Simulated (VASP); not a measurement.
Wanted: the native input for a VASP 6.6.1 run.

```yaml
Task: single point
Functional: PBE
Potentials_or_basis: VASP PAW PBE potentials, release 64 (Si, Zr_sv, Li_sv)
Cutoff: 750 eV
k_mesh: 6 × 6 × 2
Occupations: fermi-dirac, width 0.1 eV
Spin: no spin polarisation
Dipole_correction: no
Further_INCAR_settings: ALGO = Normal; EDIFF = 1e-06; NBANDS = 28
```

The structure of LiZrSi lies in POSCAR:

```
LiZrSi
1.0
    3.2706940000      0.0000000000      0.0000000000
    0.0000000000      3.2706940000      0.0000000000
    0.0000000000      0.0000000000      8.4150390000
Si Zr Li
2 2 2
Direct
    0.0000000000      0.0000000000      0.0000000000
    0.5000000000      0.5000000000      0.0000000000
    0.0000000000      0.5000000000      0.2250000000
    0.5000000000      0.0000000000      0.7750000000
    0.0000000000      0.5000000000      0.6360000000
    0.5000000000      0.0000000000      0.3640000000
```

One way to write it, as run:

INCAR

```
SYSTEM = LiZrSi
PREC     = Accurate       ! precision mode
ENCUT    = 750            ! plane-wave cutoff, eV
EDIFF    = 1E-6           ! SCF threshold, eV
ISMEAR   = -1             ! smearing method
SIGMA    = 0.1            ! smearing width, eV
LREAL    = .FALSE.        ! projectors in reciprocal space
LASPH    = .TRUE.         ! aspherical terms in the spheres
NELM     = 120            ! most SCF steps
ALGO     = Normal         ! electronic algorithm
ISIF     = 2              ! what is computed and relaxed
LWAVE    = .FALSE.        ! write WAVECAR
LCHARG   = .FALSE.        ! write CHGCAR
GGA      = PE             ! functional
NBANDS   = 28             ! bands
GGA_COMPAT= .FALSE.
```

KPOINTS

```
Automatic mesh
0
G
  6 6 2
  0 0 0
```

Potentials or basis: VASP PAW PBE potentials, release 64 (Si, Zr_sv, Li_sv).

The run is started by

```sh
$ cat potpaw_PBE.64/Si/POTCAR potpaw_PBE.64/Zr_sv/POTCAR potpaw_PBE.64/Li_sv/POTCAR > POTCAR
$ mpirun -np 1 vasp_std > vasp.out
```

Results of the run:

| Quantity | Value |
| --- | --- |
| Pressure | 36.8 GPa |
| Largest force | 4.248 eV/Å |
| Band gap on the k mesh | zero (bands 19 and 20 overlap by 0.97 eV) |

Caveat: the k points lie up to 0.37 Å⁻¹ apart, too coarse for converged energies and pressures of a metal; forces of over 1 eV/Å act on the atoms, so gaps and moduli don't describe the material at rest.

Wall time 110 s on 1 thread of Intel Xeon 8481C, on a shared host, peak memory 0.29 GiB.
